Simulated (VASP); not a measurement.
# Si7Ge (P-42m) in VASP: single point with PBEsol

Aim: the single point of Si7Ge with PBEsol.

Everything below comes from runs of VASP 6.6.1. Logs are shortened: lines on timing, memory, paths and dates and some standing lists are left out, and cuts for length are marked.

**1. The cell of the first run**

The structure is tetragonal, space group P-42m (No. 111). Conventional cell: a = 5.678 Å, b = 5.678 Å, c = 5.328 Å, α = 90.00°, β = 90.00°, γ = 90.00°. Within 3.2 Å of Si (site symmetry m) lie 3 Si at 2.40 Å and 1 Ge at 2.43 Å. Si (site symmetry 222) has 4 Si at 2.40 Å within 3.2 Å. Within 3.2 Å of Si (site symmetry -42m) lie 4 Si at 2.40 Å. Ge (site symmetry -42m) has 4 Si at 2.43 Å within 3.2 Å.

**2. Single point, PBEsol (biaxial strain in the a-b plane: +4.0 %)**

INCAR

```
SYSTEM = Si7Ge
PREC = Accurate
ENCUT = 520
EDIFF = 1E-6
ISMEAR = 0
SIGMA = 0.01
LREAL = .FALSE.
LASPH = .TRUE.
NELM = 100
ALGO = Normal
ISIF = 2
LWAVE = .FALSE.
LCHARG = .TRUE.
GGA = PS
LELF = .TRUE.
LVHAR = .TRUE.
NBANDS = 31
```

KPOINTS

```
regular mesh
0
G
  8 8 8
  0 0 0
```

POSCAR

```
Si7Ge
1.0
    5.6775438858      0.0000000000      0.0000000000
    0.0000000000      5.6775438858      0.0000000000
    0.0000000000      0.0000000000      5.3281565698
Si Ge
7 1
Direct
    0.2525590520      0.2525590520      0.2527071925
    0.0000000000      0.5000000000      0.5000000000
    0.5000000000      0.5000000000      0.0000000000
    0.5000000000      0.0000000000      0.5000000000
    0.7474409480      0.2525590520      0.7472928075
    0.7474409480      0.7474409480      0.2527071925
    0.2525590520      0.7474409480      0.7472928075
    0.0000000000      0.0000000000      0.0000000000
```

Potentials or basis: VASP PAW PBE potentials, release 64 (Si, Ge_d).

The run is started by

```console
$ cat potpaw_PBE.64/Si/POTCAR potpaw_PBE.64/Ge_d/POTCAR > POTCAR
$ mpirun -np 1 vasp_std > vasp.out
```

OUTCAR:

```text
SYSTEM = Si7Ge
   PREC = Accurate
   ENCUT = 520
   EDIFF = 1E-6
   ISMEAR = 0
   LREAL = .FALSE.
   LASPH = .TRUE.
   NELM = 100
   ISIF = 2
   GGA = PS

 ion  position               nearest neighbor table
   1  0.253  0.253  0.253-   3 2.40   2 2.40   4 2.40   8 2.43
   2  0.000  0.500  0.500-   1 2.40   5 2.40   6 2.40   7 2.40
   3  0.500  0.500  0.000-   1 2.40   5 2.40   6 2.40   7 2.40
   4  0.500  0.000  0.500-   1 2.40   5 2.40   6 2.40   7 2.40
   5  0.747  0.253  0.747-   3 2.40   2 2.40   4 2.40   8 2.43
   6  0.747  0.747  0.253-   3 2.40   2 2.40   4 2.40   8 2.43
   7  0.253  0.747  0.747-   3 2.40   2 2.40   4 2.40   8 2.43
   8  0.000  0.000  0.000-   1 2.43   5 2.43   6 2.43   7 2.43

  LATTYP: Found a simple tetragonal cell.
 ALAT       =     5.6775438858
 C/A-ratio  =     0.9384615385

  Lattice vectors:

 A1 = (   5.6775438858,   0.0000000000,   0.0000000000)
 A2 = (   0.0000000000,   5.6775438858,   0.0000000000)
 A3 = (   0.0000000000,   0.0000000000,   5.3281565698)

Analysis of symmetry for initial positions (statically):
=====================================================================
 Subroutine PRICEL returns:
 Original cell was already a primitive cell.

 Routine SETGRP: Setting up the symmetry group for a
 simple tetragonal supercell.

 Subroutine GETGRP returns: Found  8 space group operations
 (whereof  8 operations were pure point group operations)
 out of a pool of 16 trial point group operations.

The static configuration has the point symmetry D_2d.

Analysis of symmetry for dynamics (positions and initial velocities):
=====================================================================
 Subroutine PRICEL returns:
 Original cell was already a primitive cell.

 Routine SETGRP: Setting up the symmetry group for a
 simple tetragonal supercell.

 Subroutine GETGRP returns: Found  8 space group operations
 (whereof  8 operations were pure point group operations)
 out of a pool of 16 trial point group operations.

The dynamic configuration has the point symmetry D_2d.

 Subroutine INISYM returns: Found  8 space group operations
 (whereof  8 operations are pure point group operations),
 and found     1 'primitive' translations

----------------------------------------------------------------------------------------

                                     Primitive cell

  volume of cell :     171.7505

  direct lattice vectors                    reciprocal lattice vectors
     5.677543886  0.000000000  0.000000000     0.176132500  0.000000000  0.000000000
     0.000000000  5.677543886  0.000000000     0.000000000  0.176132500  0.000000000
     0.000000000  0.000000000  5.328156570     0.000000000  0.000000000  0.187682172

  length of vectors
     5.677543886  5.677543886  5.328156570     0.176132500  0.176132500  0.187682172

  position of ions in fractional coordinates (direct lattice)
     0.252559052  0.252559052  0.252707192
     0.000000000  0.500000000  0.500000000
     0.500000000  0.500000000  0.000000000
     0.500000000  0.000000000  0.500000000
     0.747440948  0.252559052  0.747292808
     0.747440948  0.747440948  0.252707192
     0.252559052  0.747440948  0.747292808
     0.000000000  0.000000000  0.000000000

  ion indices of the primitive-cell ions
   primitive index   ion index
                 1           1
                 2           2
                 3           3
                 4           4
                 5           5
                 6           6
                 7           7
                 8           8

----------------------------------------------------------------------------------------

 KPOINTS: regular mesh

Automatic generation of k-mesh.
 Grid dimensions read from file:
 generate k-points for:    8    8    8

 Generating k-lattice:

  Cartesian coordinates                     Fractional coordinates (reciprocal lattice)
     0.022016563  0.000000000  0.000000000     0.125000000  0.000000000  0.000000000
     0.000000000  0.022016563  0.000000000     0.000000000  0.125000000  0.000000000
     0.000000000  0.000000000  0.023460272     0.000000000  0.000000000  0.125000000

  Length of vectors
     0.022016563  0.022016563  0.023460272

  Shift w.r.t. Gamma in fractional coordinates (k-lattice)
     0.000000000  0.000000000  0.000000000

 Subroutine IBZKPT returns following result:
 ===========================================

 Found     75 irreducible k-points:

 Following reciprocal coordinates:
            Coordinates               Weight
  0.000000  0.000000  0.000000      1.000000
  0.125000  0.000000  0.000000      4.000000
  0.250000  0.000000  0.000000      4.000000
  0.375000  0.000000  0.000000      4.000000
  0.500000  0.000000  0.000000      2.000000
  0.125000  0.125000  0.000000      4.000000
[... 16 lines left out ...]
  0.375000  0.125000  0.125000     16.000000
  0.500000  0.125000  0.125000      8.000000
 [... further k-points ...]
   k-points           NKPTS =     75   k-points in BZ     NKDIM =     75   number of bands    NBANDS=     31
   number of dos      NEDOS =    301   number of ions     NIONS =      8
   total plane-waves  NPLWV =  70560
   dimension x,y,z NGX =    42 NGY =   42 NGZ =   40
   dimension x,y,z NGXF=    84 NGYF=   84 NGZF=   80
   ions per type =               7   1
   NGX,Y,Z   is equivalent  to a cutoff of  12.30, 12.30, 12.48 a.u.
   NGXF,Y,Z  is equivalent  to a cutoff of  24.60, 24.60, 24.96 a.u.
 SYSTEM =  Si7Ge
   PREC   = accura    normal or accurate (medium, high low for compatibility)
   ISTART =      0    job   : 0-new  1-cont  2-samecut
   ICHARG =      2    charge: 1-file 2-atom 10-const
   ISPIN  =      1    spin polarized calculation?
   LNONCOLLINEAR =      F non collinear calculations
   LSORBIT =      F    spin-orbit coupling
   LASPH  =      T    aspherical Exc in radial PAW
   ENCUT  =  520.0 eV  38.22 Ry    6.18 a.u.  10.56 10.56  9.91*2*pi/ulx,y,z
   NELM   =    100;   NELMIN=  2; NELMDL= -5     # of ELM steps
   EDIFF  = 0.1E-05   stopping-criterion for ELM
   LREAL  =      F    real-space projection
   EDIFFG = 0.1E-04   stopping-criterion for IOM
   NSW    =      0    number of steps for IOM
   IBRION =     -1    ionic relax: 0-MD 1-quasi-New 2-CG
   NFREE  =      0    steps in history (QN), initial steepest desc. (CG)
   ISIF   =      2    stress and relaxation
   ISYM   =      2    0-nonsym 1-usesym 2-fastsym
   POTIM  = 0.5000    time-step for ionic-motion
   TEBEG  =    0.0;   TEEND  =   0.0 temperature during run
   PSTRESS=    0.0 pullay stress
   NELECT =      42.0000    total number of electrons
   NUPDOWN=      -1.0000    fix difference up-down
   EMIN   =  10.00;   EMAX   =-10.00  energy-range for DOS
   EFERMI =   0.00;   METHOD = LEGACY
   ISMEAR =     0;   SIGMA  =   0.01  broadening in eV -4-tet -1-fermi 0-gaus
   EFERMI_NEDOS =   21; number of points for ismear=-14 and -15
   IALGO  =     38    algorithm
   IMIX   =      4    mixing-type and parameters
     AMIX     =   0.40;   BMIX     =  1.00
     AMIX_MAG =   1.60;   BMIX_MAG =  1.00
  volume/ion in A,a.u.               =      21.47       144.88
  Fermi-wavevector in a.u.,A,eV,Ry     =   1.023745  1.934598 14.259647  1.048055
  Thomas-Fermi vector in A             =   2.157495
   LORBIT       =      0    0 simple, 1 ext, 2 COOP (PROOUT), +10 PAW based schemes
   GGA     = PS    functional components
   LHFCALC =     F    Hartree Fock is set to
   AEXX    =    0.0000 exact exchange contribution
   IVDW    =     0    specifies the selected vdW correction
   LEPSILON=     F    determine dielectric tensor
   LRPA    =     F    only Hartree local field effects (RPA)
 non-spin polarized calculation
 Gauss-broadening in eV      SIGMA  =   0.01
  energy-cutoff  :      520.00
  volume of cell :      171.75
 maximum number of plane-waves:      4649
   NGX = 21   NGY = 21   NGZ = 19

 number of electron      41.9999973 magnetization

 Free energy of the ion-electron system (eV)
  ---------------------------------------------------
  ext. energy  EPLUGINS =         0.00000000
  ---------------------------------------------------
  free energy    TOTEN  =       -44.88242638 eV

  energy without entropy =      -44.88240427  energy(sigma->0) =      -44.88241533

 E-fermi :   5.3164     XC(G=0):  -9.4298

 val. band max:        5.1719619770   @ k =   0.1250   0.0000   0.1250
 cond. band min:       5.3164542275   @ k =   0.0000   0.0000   0.1250
 fundamental gap:      0.1444922504
 Fermi energy:         5.3164486576

 k-point     1 :       0.0000    0.0000    0.0000
  band No.  band energies     occupation
      1     -18.9625      2.00000
      2     -18.9625      2.00000
      3     -18.9601      2.00000
      4     -18.9435      2.00000
      5     -18.9363      2.00000
      6      -6.6032      2.00000
[... 23 lines left out ...]
     30       7.7390      0.00000
     31       7.7390      0.00000

 k-point     2 :       0.1250    0.0000    0.0000
  band No.  band energies     occupation
      1     -18.9625      2.00000
      2     -18.9625      2.00000
      3     -18.9601      2.00000
      4     -18.9435      2.00000
      5     -18.9363      2.00000
      6      -6.5411      2.00000
[... 23 lines left out ...]
     30       7.8788      0.00000
     31       8.1084      0.00000

 k-point     3 :       0.2500    0.0000    0.0000
  band No.  band energies     occupation
      1     -18.9625      2.00000
      2     -18.9625      2.00000
      3     -18.9601      2.00000
      4     -18.9435      2.00000
      5     -18.9363      2.00000
      6      -6.3554      2.00000
[... 703 lines left out ...]
     30       9.4842      0.00000
     31       9.6560      0.00000

 k-point    24 :       0.5000    0.1250    0.1250
  band No.  band energies     occupation
      1     -18.9626      2.00000
      2     -18.9625      2.00000
      3     -18.9601      2.00000
      4     -18.9434      2.00000
      5     -18.9362      2.00000
      6      -5.5920      2.00000
[... 23 lines left out ...]
     30       9.5267      0.00000
     31       9.6063      0.00000

 [... further k-points ...]

------------------------ aborting loop because EDIFF is reached ----------------------------------------

  FORCE on cell =-STRESS in cart. coord.  units (eV):
  Direction    XX          YY          ZZ          XY          YZ          ZX
  --------------------------------------------------------------------------------------
  -------------------------------------------------------------------------------------
  Total       -6.5469617     -6.5469617     -1.0581577      0.0000000      0.0000000      0.0000000
  in kB      -61.0734430    -61.0734430     -9.8710416      0.0000000      0.0000000      0.0000000
  external PRESSURE =     -44.0059758 kB  Pullay stress =       0.0000000 kB

 VOLUME and BASIS-vectors are now :
 -----------------------------------------------------------------------------
  energy-cutoff  :      520.00
  volume of cell :      171.75
      direct lattice vectors                 reciprocal lattice vectors
     5.677543886  0.000000000  0.000000000     0.176132500  0.000000000  0.000000000
     0.000000000  5.677543886  0.000000000     0.000000000  0.176132500  0.000000000
     0.000000000  0.000000000  5.328156570     0.000000000  0.000000000  0.187682172

 POSITION                                       TOTAL-FORCE (eV/Angst)
 -----------------------------------------------------------------------------------
      1.43392      1.43392      1.34646        -0.000032     -0.000032      0.005520
      0.00000      2.83877      2.66408         0.000000      0.000000      0.000000
      2.83877      2.83877      0.00000         0.000000     -0.000000      0.000000
      2.83877      0.00000      2.66408         0.000000      0.000000      0.000000
      4.24363      1.43392      3.98169         0.000032     -0.000032     -0.005520
      4.24363      4.24363      1.34646         0.000032      0.000032      0.005520
      1.43392      4.24363      3.98169        -0.000032      0.000032     -0.005520
      0.00000      0.00000      0.00000         0.000000      0.000000      0.000000
 -----------------------------------------------------------------------------------
    total drift:                                0.000000      0.000000     -0.000000

  FREE ENERGIE OF THE ION-ELECTRON SYSTEM (eV)
  ---------------------------------------------------
  free  energy   TOTEN  =       -44.8824263770 eV

  energy  without entropy=      -44.8824042746  energy(sigma->0) =      -44.88241533
```

Run time: 9.3 min. Hardware: 1 thread of Intel Xeon 8259CL, shared host; peak memory 0.47 GiB.

Results:

| Property | Result |
| --- | --- |
| Free energy | -44.8824 eV |
| Pressure | -4.4 GPa |
| Largest force | 0.006 eV/Å |
| Band gap on the k mesh | zero (bands 21 and 22 overlap by 0.06 eV) |

Forces on the atoms (eV/Å):
```
Si   0.000  0.000  0.006
Si   0.000  0.000  0.000
Si   0.000  0.000  0.000
Si   0.000  0.000  0.000
Si   0.000  0.000 -0.006
Si   0.000  0.000  0.006
Si   0.000  0.000 -0.006
Ge   0.000  0.000  0.000
```

Stress tensor (GPa, compression positive):
```
-6.11  0.00  0.00
 0.00 -6.11  0.00
 0.00  0.00 -0.99
```

Levels at points of the mesh, in eV from the Fermi level:
```
           k point  band 19  band 20  band 21  band 22  band 23  band 24
(0.00, 0.00, 0.00)    -0.32    -0.32     0.06     0.08     0.28     0.61
(0.50, 0.00, 0.00)    -1.93    -1.82    -1.76     0.98     1.15     2.76
(0.50, 0.50, 0.00)    -1.78    -1.72    -1.72     1.66     1.66     1.72
(0.00, 0.00, 0.50)    -2.29    -2.17    -2.17     0.47     0.63     2.87
(0.50, 0.00, 0.50)    -1.35    -1.28    -1.26     2.19     2.20     2.22
(0.50, 0.50, 0.50)    -1.09    -1.09    -0.96     0.52     0.90     0.90
```

Caveat: the cell differs from its parent crystal (biaxial strain in the a-b plane: +4.0 %); the stress differs along the axes, from -6 to -1 GPa; semilocal functionals underestimate gaps, and a narrow one can read as zero; the PAW data sets were made with another functional, which shifts forces and pressure a little.

The gap in the log of VASP goes by the Fermi energy; the results here count the filled bands.